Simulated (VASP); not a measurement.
# LiH3 (Cmcm) in VASP: single point with PBE

Aim: the single point of LiH3 with PBE.

Everything below comes from runs of VASP 6.6.1. Logs are shortened: lines on timing, memory, paths and dates and some standing lists are left out, and cuts for length are marked.

## 1. The cell of the first run

The structure is orthorhombic, space group Cmcm (No. 63). The conventional cell has a = 2.319 Å, b = 19.072 Å, c = 2.314 Å, α = 90.00°, β = 90.00°, γ = 90.00°. Within 2.4 Å of Li (site symmetry m2m) lie 8 H at 1.72 to 2.22 Å and 4 Li at 2.31 to 2.32 Å. H (site symmetry m2m) has 4 Li at 1.72 Å and 4 H at 2.31 to 2.32 Å within 2.4 Å. Within 2.5 Å of H (site symmetry m2m) lie 12 H at 1.64 to 2.47 Å and 2 Li at 2.22 Å. Within 2.5 Å of H (site symmetry m2m) lie 12 H at 1.64 to 2.47 Å and 2 Li at 2.21 Å.

## 2. Single point, PBE

Contents of INCAR:

```
SYSTEM = LiH3
PREC = Accurate
ENCUT = 520
EDIFF = 1E-6
ISMEAR = 0
SIGMA = 0.1
LREAL = .FALSE.
LASPH = .TRUE.
NELM = 100
ALGO = Normal
ISIF = 2
LWAVE = .FALSE.
LCHARG = .TRUE.
GGA = PE
LELF = .TRUE.
LVHAR = .TRUE.
NBANDS = 16
```

Contents of KPOINTS:

```
regular mesh
0
G
  16 16 16
  0 0 0
```

Contents of POSCAR:

```
LiH3
1.0
    1.1593129051     -9.5359549373      0.0000000000
    1.1593129051      9.5359549373      0.0000000000
    0.0000000000      0.0000000000      2.3138461559
Li H
2 6
Direct
    0.1563679029      0.8436320971      0.2500000000
    0.8436320971      0.1563679029      0.7500000000
    0.3162065522      0.6837934478      0.2500000000
    0.6837934478      0.3162065522      0.7500000000
    0.5570453462      0.4429546538      0.2500000000
    0.4429546538      0.5570453462      0.7500000000
    0.0573297328      0.9426702672      0.7500000000
    0.9426702672      0.0573297328      0.2500000000
```

Potentials or basis: VASP PAW PBE potentials, release 64 (Li_sv, H).

The run is started by

```sh
cat potpaw_PBE.64/Li_sv/POTCAR potpaw_PBE.64/H/POTCAR > POTCAR
mpirun -np 1 vasp_std > vasp.out
```

OUTCAR:

```text
SYSTEM = LiH3
   PREC = Accurate
   ENCUT = 520
   EDIFF = 1E-6
   ISMEAR = 0
   LREAL = .FALSE.
   LASPH = .TRUE.
   NELM = 100
   ISIF = 2
   GGA = PE

 ion  position               nearest neighbor table
   1  0.156  0.844  0.250-   4 1.72   4 1.72   4 1.72   4 1.72
   2  0.844  0.156  0.750-   3 1.72   3 1.72   3 1.72   3 1.72
   3  0.316  0.684  0.250-   2 1.72   2 1.72   2 1.72   2 1.72
   4  0.684  0.316  0.750-   1 1.72   1 1.72   1 1.72   1 1.72
   5  0.557  0.443  0.250-
   6  0.443  0.557  0.750-
   7  0.057  0.943  0.750-
   8  0.943  0.057  0.250-

  LATTYP: Found a base centered orthorhombic cell.
 ALAT       =     2.3186258102
 B/A-ratio  =     8.2255229760
 C/A-ratio  =     0.9979385832

  Lattice vectors:

 A1 = (   1.1593129051,  -9.5359549373,   0.0000000000)
 A2 = (   1.1593129051,   9.5359549373,   0.0000000000)
 A3 = (   0.0000000000,   0.0000000000,   2.3138461559)

Analysis of symmetry for initial positions (statically):
=====================================================================
 Subroutine PRICEL returns:
 Original cell was already a primitive cell.

 Routine SETGRP: Setting up the symmetry group for a
 base centered orthorhombic supercell.

 Subroutine GETGRP returns: Found  8 space group operations
 (whereof  4 operations were pure point group operations)
 out of a pool of  8 trial point group operations.

The static configuration has the point symmetry C_2h.
 The point group associated with its full space group is D_2h.

Analysis of symmetry for dynamics (positions and initial velocities):
=====================================================================
 Subroutine PRICEL returns:
 Original cell was already a primitive cell.

 Routine SETGRP: Setting up the symmetry group for a
 base centered orthorhombic supercell.

 Subroutine GETGRP returns: Found  8 space group operations
 (whereof  4 operations were pure point group operations)
 out of a pool of  8 trial point group operations.

The dynamic configuration has the point symmetry C_2h.
 The point group associated with its full space group is D_2h.

 Subroutine INISYM returns: Found  8 space group operations
 (whereof  4 operations are pure point group operations),
 and found     1 'primitive' translations

----------------------------------------------------------------------------------------

                                     Primitive cell

  volume of cell :      51.1599

  direct lattice vectors                    reciprocal lattice vectors
     1.159312905 -9.535954937  0.000000000     0.431289946 -0.052433134  0.000000000
     1.159312905  9.535954937  0.000000000     0.431289946  0.052433134  0.000000000
     0.000000000  0.000000000  2.313846156     0.000000000  0.000000000  0.432180851

  length of vectors
     9.606166924  9.606166924  2.313846156     0.434465477  0.434465477  0.432180851

  position of ions in fractional coordinates (direct lattice)
     0.156367903  0.843632097  0.250000000
     0.843632097  0.156367903  0.750000000
     0.316206552  0.683793448  0.250000000
     0.683793448  0.316206552  0.750000000
     0.557045346  0.442954654  0.250000000
     0.442954654  0.557045346  0.750000000
     0.057329733  0.942670267  0.750000000
     0.942670267  0.057329733  0.250000000

  ion indices of the primitive-cell ions
   primitive index   ion index
                 1           1
                 2           2
                 3           3
                 4           4
                 5           5
                 6           6
                 7           7
                 8           8

----------------------------------------------------------------------------------------

 KPOINTS: regular mesh

Automatic generation of k-mesh.
 Grid dimensions read from file:
 generate k-points for:   16   16   16

 Generating k-lattice:

  Cartesian coordinates                     Fractional coordinates (reciprocal lattice)
     0.026955622 -0.003277071  0.000000000     0.062500000  0.000000000  0.000000000
     0.026955622  0.003277071  0.000000000     0.000000000  0.062500000  0.000000000
     0.000000000  0.000000000  0.027011303     0.000000000  0.000000000  0.062500000

  Length of vectors
     0.027154092  0.027154092  0.027011303

  Shift w.r.t. Gamma in fractional coordinates (k-lattice)
     0.000000000  0.000000000  0.000000000

 Subroutine IBZKPT returns following result:
 ===========================================

 Found    657 irreducible k-points:

 Following reciprocal coordinates:
            Coordinates               Weight
  0.000000  0.000000  0.000000      1.000000
  0.062500  0.000000  0.000000      4.000000
  0.125000  0.000000  0.000000      4.000000
  0.187500  0.000000  0.000000      4.000000
  0.250000  0.000000  0.000000      4.000000
  0.312500  0.000000  0.000000      4.000000
[... 16 lines left out ...]
 -0.125000  0.062500  0.000000      4.000000
 -0.062500  0.062500  0.000000      2.000000
 [... further k-points ...]
   k-points           NKPTS =    657   k-points in BZ     NKDIM =    657   number of bands    NBANDS=     16
   number of dos      NEDOS =    301   number of ions     NIONS =      8
   total plane-waves  NPLWV =  93312
   dimension x,y,z NGX =    72 NGY =   72 NGZ =   18
   dimension x,y,z NGXF=   144 NGYF=  144 NGZF=   36
   ions per type =               2   6
   NGX,Y,Z   is equivalent  to a cutoff of  12.46, 12.46, 12.93 a.u.
   NGXF,Y,Z  is equivalent  to a cutoff of  24.92, 24.92, 25.87 a.u.
 SYSTEM =  LiH3
   PREC   = accura    normal or accurate (medium, high low for compatibility)
   ISTART =      0    job   : 0-new  1-cont  2-samecut
   ICHARG =      2    charge: 1-file 2-atom 10-const
   ISPIN  =      1    spin polarized calculation?
   LNONCOLLINEAR =      F non collinear calculations
   LSORBIT =      F    spin-orbit coupling
   LASPH  =      T    aspherical Exc in radial PAW
   ENCUT  =  520.0 eV  38.22 Ry    6.18 a.u.  17.86 17.86  4.30*2*pi/ulx,y,z
   NELM   =    100;   NELMIN=  2; NELMDL= -5     # of ELM steps
   EDIFF  = 0.1E-05   stopping-criterion for ELM
   LREAL  =      F    real-space projection
   EDIFFG = 0.1E-04   stopping-criterion for IOM
   NSW    =      0    number of steps for IOM
   IBRION =     -1    ionic relax: 0-MD 1-quasi-New 2-CG
   NFREE  =      0    steps in history (QN), initial steepest desc. (CG)
   ISIF   =      2    stress and relaxation
   ISYM   =      2    0-nonsym 1-usesym 2-fastsym
   POTIM  = 0.5000    time-step for ionic-motion
   TEBEG  =    0.0;   TEEND  =   0.0 temperature during run
   PSTRESS=    0.0 pullay stress
   NELECT =      12.0000    total number of electrons
   NUPDOWN=      -1.0000    fix difference up-down
   EMIN   =  10.00;   EMAX   =-10.00  energy-range for DOS
   EFERMI =   0.00;   METHOD = LEGACY
   ISMEAR =     0;   SIGMA  =   0.10  broadening in eV -4-tet -1-fermi 0-gaus
   EFERMI_NEDOS =   21; number of points for ismear=-14 and -15
   IALGO  =     38    algorithm
   IMIX   =      4    mixing-type and parameters
     AMIX     =   0.40;   BMIX     =  1.00
     AMIX_MAG =   1.60;   BMIX_MAG =  1.00
  volume/ion in A,a.u.               =       6.39        43.16
  Fermi-wavevector in a.u.,A,eV,Ry     =   1.009622  1.907909 13.868916  1.019337
  Thomas-Fermi vector in A             =   2.142561
   LORBIT       =      0    0 simple, 1 ext, 2 COOP (PROOUT), +10 PAW based schemes
   GGA     = PE    functional components
   LHFCALC =     F    Hartree Fock is set to
   AEXX    =    0.0000 exact exchange contribution
   IVDW    =     0    specifies the selected vdW correction
   LEPSILON=     F    determine dielectric tensor
   LRPA    =     F    only Hartree local field effects (RPA)
 non-spin polarized calculation
 Gauss-broadening in eV      SIGMA  =   0.10
  energy-cutoff  :      520.00
  volume of cell :       51.16
 maximum number of plane-waves:      1408
   NGX = 35   NGY = 35   NGZ =  9

 number of electron      11.9999996 magnetization

 Free energy of the ion-electron system (eV)
  ---------------------------------------------------
  ext. energy  EPLUGINS =         0.00000000
  ---------------------------------------------------
  free energy    TOTEN  =       -19.73604876 eV

  energy without entropy =      -19.73318638  energy(sigma->0) =      -19.73461757

 E-fermi :  -0.0293     XC(G=0):  -8.6553

 val. band max:       -0.0297096347   @ k =   0.3125   0.3125   0.3750
 cond. band min:      -0.0264131046   @ k =   0.4375   0.3125   0.4375
 fundamental gap:      0.0032965301
 Fermi energy:        -0.0292730513

 k-point     1 :       0.0000    0.0000    0.0000
  band No.  band energies     occupation
      1     -44.4890      2.00000
      2     -44.4883      2.00000
      3      -9.8403      2.00000
      4      -8.1958      2.00000
      5      -5.1461      2.00000
      6      -3.5195      2.00000
[... 8 lines left out ...]
     15      18.4436      0.00000
     16      18.6867      0.00000

 k-point     2 :       0.0625    0.0000    0.0000
  band No.  band energies     occupation
      1     -44.4846      2.00000
      2     -44.4839      2.00000
      3      -9.7380      2.00000
      4      -8.0972      2.00000
      5      -5.0812      2.00000
      6      -3.4763      2.00000
[... 8 lines left out ...]
     15      18.4013      0.00000
     16      18.8095      0.00000

 k-point     3 :       0.1250    0.0000    0.0000
  band No.  band energies     occupation
      1     -44.4720      2.00000
      2     -44.4714      2.00000
      3      -9.4314      2.00000
      4      -7.8021      2.00000
      5      -4.8900      2.00000
      6      -3.3514      2.00000
[... 8 lines left out ...]
     15      18.7153      0.00000
     16      19.1151      0.00000

 k-point     4 :       0.1875    0.0000    0.0000
  band No.  band energies     occupation
      1     -44.4530      2.00000
      2     -44.4526      2.00000
      3      -8.9220      2.00000
      4      -7.3139      2.00000
      5      -4.5831      2.00000
      6      -3.1578      2.00000
[... 8 lines left out ...]
     15      17.9373      0.00000
     16      19.2356      0.00000

 k-point     5 :       0.2500    0.0000    0.0000
  band No.  band energies     occupation
      1     -44.4308      2.00000
      2     -44.4303      2.00000
      3      -8.2124      2.00000
      4      -6.6394      2.00000
      5      -4.1811      2.00000
      6      -2.9194      2.00000
[... 8 lines left out ...]
     15      17.0530      0.00000
     16      18.0541      0.00000

 k-point     6 :       0.3125    0.0000    0.0000
  band No.  band energies     occupation
      1     -44.4083      2.00000
      2     -44.4080      2.00000
      3      -7.3073      2.00000
      4      -5.7940      2.00000
      5      -3.7161      2.00000
      6      -2.6715      2.00000
[... 8 lines left out ...]
     15      16.0383      0.00000
     16      17.6920      0.00000
[... 267 lines left out ...]
 k-point    21 :      -0.2500    0.0625    0.0000
  band No.  band energies     occupation
      1     -44.4530      2.00000
      2     -44.4525      2.00000
      3      -8.9216      2.00000
      4      -7.3165      2.00000
      5      -4.5633      2.00000
      6      -3.1868      2.00000
[... 8 lines left out ...]
     15      17.9740      0.00000
     16      19.2468      0.00000

 k-point    22 :      -0.1875    0.0625    0.0000
  band No.  band energies     occupation
      1     -44.4719      2.00000
      2     -44.4714      2.00000
      3      -9.4311      2.00000
      4      -7.8038      2.00000
      5      -4.8762      2.00000
      6      -3.3733      2.00000
[... 8 lines left out ...]
     15      18.7240      0.00000
     16      19.1024      0.00000

 k-point    23 :      -0.1250    0.0625    0.0000
  band No.  band energies     occupation
      1     -44.4846      2.00000
      2     -44.4839      2.00000
      3      -9.7378      2.00000
      4      -8.0982      2.00000
      5      -5.0724      2.00000
      6      -3.4912      2.00000
[... 8 lines left out ...]
     15      18.4072      0.00000
     16      18.8008      0.00000

 k-point    24 :      -0.0625    0.0625    0.0000
  band No.  band energies     occupation
      1     -44.4890      2.00000
      2     -44.4883      2.00000
      3      -9.8402      2.00000
      4      -8.1963      2.00000
      5      -5.1418      2.00000
      6      -3.5269      2.00000
[... 8 lines left out ...]
     15      18.4547      0.00000
     16      18.7029      0.00000

 [... further k-points ...]

------------------------ aborting loop because EDIFF is reached ----------------------------------------

  FORCE on cell =-STRESS in cart. coord.  units (eV):
  Direction    XX          YY          ZZ          XY          YZ          ZX
  --------------------------------------------------------------------------------------
  -------------------------------------------------------------------------------------
  Total       -0.0161581     -0.0828001     -0.0146648      0.0000000      0.0000000      0.0000000
  in kB       -0.5060248     -2.5930585     -0.4592599      0.0000000      0.0000000      0.0000000
  external PRESSURE =      -1.1861144 kB  Pullay stress =       0.0000000 kB

 VOLUME and BASIS-vectors are now :
 -----------------------------------------------------------------------------
  energy-cutoff  :      520.00
  volume of cell :       51.16
      direct lattice vectors                 reciprocal lattice vectors
     1.159312905 -9.535954937  0.000000000     0.431289946 -0.052433134  0.000000000
     1.159312905  9.535954937  0.000000000     0.431289946  0.052433134  0.000000000
     0.000000000  0.000000000  2.313846156     0.000000000  0.000000000  0.432180851

 POSITION                                       TOTAL-FORCE (eV/Angst)
 -----------------------------------------------------------------------------------
      1.15931      6.55372      0.57846         0.000000      0.012417     -0.000000
      1.15931     -6.55372      1.73538         0.000000     -0.012417      0.000000
      1.15931      3.50529      0.57846         0.000000      0.011306      0.000000
      1.15931     -3.50529      1.73538         0.000000     -0.011306      0.000000
      1.15931     -1.08796      0.57846         0.000000     -0.000913     -0.000000
      1.15931      1.08796      1.73538         0.000000      0.000913      0.000000
      1.15931      8.44257      1.73538         0.000000     -0.001816      0.000000
      1.15931     -8.44257      0.57846         0.000000      0.001816      0.000000
 -----------------------------------------------------------------------------------
    total drift:                                0.000000      0.000000      0.000000

  FREE ENERGIE OF THE ION-ELECTRON SYSTEM (eV)
  ---------------------------------------------------
  free  energy   TOTEN  =       -19.7360487597 eV

  energy  without entropy=      -19.7331863766  energy(sigma->0) =      -19.73461757
```

Wall time 23 min (1 thread of AMD EPYC 7R13 (Zen 3), shared host); peak memory 0.55 GiB.

What came out:

| Quantity | Value |
| --- | --- |
| Free energy | -19.7360 eV |
| Largest force | 0.012 eV/Å |
| Band gap on the k mesh | zero (bands 6 and 7 overlap by 2.92 eV) |

Forces on the atoms (eV/Å):
```
Li   0.000  0.012  0.000
Li   0.000 -0.012  0.000
H    0.000  0.011  0.000
H    0.000 -0.011  0.000
H    0.000 -0.001  0.000
H    0.000  0.001  0.000
H    0.000 -0.002  0.000
H    0.000  0.002  0.000
```

Caveat: the cutoff is under 1.25 times the usual one of these potentials, so pressure, stress and relaxed cells hold a basis-set (Pulay) error.
